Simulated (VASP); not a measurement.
Si3Br:

```
Si Br
1.0
     3.07053    0.00000    0.00000
    -1.53527    2.65916    0.00000
     0.00000    0.00000   10.03645
Si Br
3 1
Direct
  0.00000 0.00000 0.50000
  0.66667 0.33333 0.25098
  0.66667 0.33333 0.74902
  0.00000 0.00000 0.00000
```

The cell was generated, and may not be a known phase.

* Program: VASP 6.6.1
* Task: relaxation of cell and atoms
* Functional: PBE
* Potentials or basis: VASP PAW PBE potentials, release 64 (Si, Br)
* Cutoff: 500 eV
* k mesh: 7 × 7 × 2
* Occupations: gaussian, width 0.2 eV
* Spin: no spin polarisation

At the start: pressure -5.0 GPa; volume 20.49 Å³/atom.

Q: How do energy, volume and symmetry change on relaxing?

A: Over 16 steps the energy falls by 177.4 meV/atom and the volume is 19.30 Å³/atom (-5.8 %); space group P-6m2 (No. 187, to 0.1 Å) before and after.

The path:
| step | energy change (eV) | largest force (eV/Å) | pressure (GPa) | volume (Å³) |
| --- | --- | --- | --- | --- |
| 1 | 0.0000 | 0.4147 | -4.97 | 81.95 |
| 2 | -0.1616 | 0.6080 | -0.94 | 74.64 |
| 3 | -0.1719 | 0.6834 | 0.58 | 72.56 |
| 4 | -0.2241 | 0.7040 | 0.63 | 72.04 |
| 5 | -0.3573 | 0.6291 | 1.75 | 70.49 |
| 6 | -0.4759 | 0.0563 | 7.62 | 67.46 |
| 7 | -0.4879 | 0.4298 | 4.44 | 68.65 |
| 8 | -0.4966 | 0.2121 | 5.56 | 68.16 |
| 9 | -0.5278 | 0.1531 | 5.13 | 68.85 |
| 10 | -0.6043 | 0.1138 | 4.18 | 70.94 |
| 11 | -0.6770 | 0.4047 | 2.97 | 75.25 |
| 12 | -0.6784 | 0.3003 | 3.08 | 74.65 |
| 13 | -0.7036 | 0.0517 | 1.44 | 76.04 |
| 14 | -0.7083 | 0.1054 | 0.37 | 77.03 |
| 15 | -0.7083 | 0.0982 | 0.42 | 76.98 |
| 16 | -0.7097 | 0.0761 | 0.30 | 77.20 |

Final structure:
```
Si Br
1.0
     2.97381    0.00000    0.00000
    -1.48690    2.57539    0.00000
     0.00000    0.00000   10.08066
Si Br
3 1
Direct
  0.00000 0.00000 0.50000
  0.66667 0.33333 0.30760
  0.66667 0.33333 0.69240
  0.00000 0.00000 0.00000
```

Caveat: an odd number of electrons without spin polarisation forces a metal; a magnetic or distorted state may lie lower; the relaxation stopped at a loose force limit of 0.08 eV/Å, so its end isn't a converged minimum.

The PBE cell relaxation behind this (4 atoms in its input) took 4 min on one MPI rank of Intel Xeon 8481C. Command: `mpirun -np 1 vasp_std > vasp.out`. The host was shared, so the time is rough.
